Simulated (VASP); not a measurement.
Ru12C (a cell with a defect): single point with LDA

Ru12C (a cell with a defect):

```xyz
13
Lattice="5.4000 0.0000 0.0000 -4.0500 7.0148 0.0000 0.0000 0.0000 4.2768" Properties=species:S:1:pos:R:3 pbc="T T T"
Ru    0.0004    0.0245   -0.1651
Ru    0.0052    1.8598    2.2518
Ru   -1.3921    2.3578    0.0048
Ru   -1.4464    3.8508    2.1152
Ru   -2.6952    4.6536   -0.0150
Ru   -2.5613    6.1261    2.1816
Ru    2.7171   -0.0148   -0.0120
Ru    2.7049    1.5162    2.1442
Ru    1.4017    2.3664    0.0081
Ru    1.4027    3.9033    2.1219
Ru   -0.0223    4.6173    0.0013
Ru   -0.1252    6.0788    2.1898
C    -0.0199    0.1132    1.7347
```

```
Program                : VASP 6.6.1
Task                   : single point
Functional             : LDA
Potentials or basis    : VASP PAW LDA potentials, release 64 (Ru_pv, C)
Cutoff                 : 520 eV
k mesh                 : 4 × 3 × 4
Occupations            : gaussian, width 0.1 eV
Spin                   : no spin polarisation
Dipole correction      : no
Further INCAR settings : ALGO = Normal; EDIFF = 1e-06; NBANDS = 98
```

```json
{"Pressure": "12.7 GPa", "Largest force": "1.056 eV/Å", "Band gap on the k mesh": "zero (bands 86 and 87 overlap by 0.67 eV)"}
```

Forces on the atoms (eV/Å):
```
Ru  -0.003  0.014 -0.386
Ru  -0.005 -0.088  0.304
Ru   0.002  0.003  0.119
Ru   0.111  0.040  0.044
Ru  -0.022 -0.004  0.069
Ru  -0.034  0.027  0.191
Ru  -0.014  0.008  0.065
Ru  -0.018  0.027  0.110
Ru  -0.007 -0.030  0.124
Ru  -0.037 -0.045  0.072
Ru   0.031  0.008  0.111
Ru  -0.020  0.058  0.233
C    0.015 -0.019 -1.056
```

Stress tensor (GPa, compression positive):
```
14.04  0.79 -0.16
 0.79 15.06  1.45
-0.16  1.45  8.98
```

Levels at points of the mesh, in eV from the Fermi level:
```
           k point  band 83  band 84  band 85  band 86  band 87  band 88  band 89  band 90
(0.00, 0.00, 0.00)    -0.37    -0.23     0.13     0.14     0.37     0.48     0.53     0.83
(0.50, 0.00, 0.00)    -1.08    -0.91    -0.82    -0.74    -0.28    -0.18    -0.01     0.24
(0.00, 0.00, 0.50)    -0.26    -0.15    -0.06    -0.01     0.16     0.37     0.47     0.59
(0.50, 0.00, 0.50)    -1.22    -0.99    -0.24    -0.08     0.08     0.17     0.26     0.40
```

Wall time 18 min on 1 thread of Intel Xeon 8481C, on a shared host, peak memory 0.4 GiB.

Caveat: the k points lie up to 0.37 Å⁻¹ apart, too coarse for converged energies and pressures of a metal.
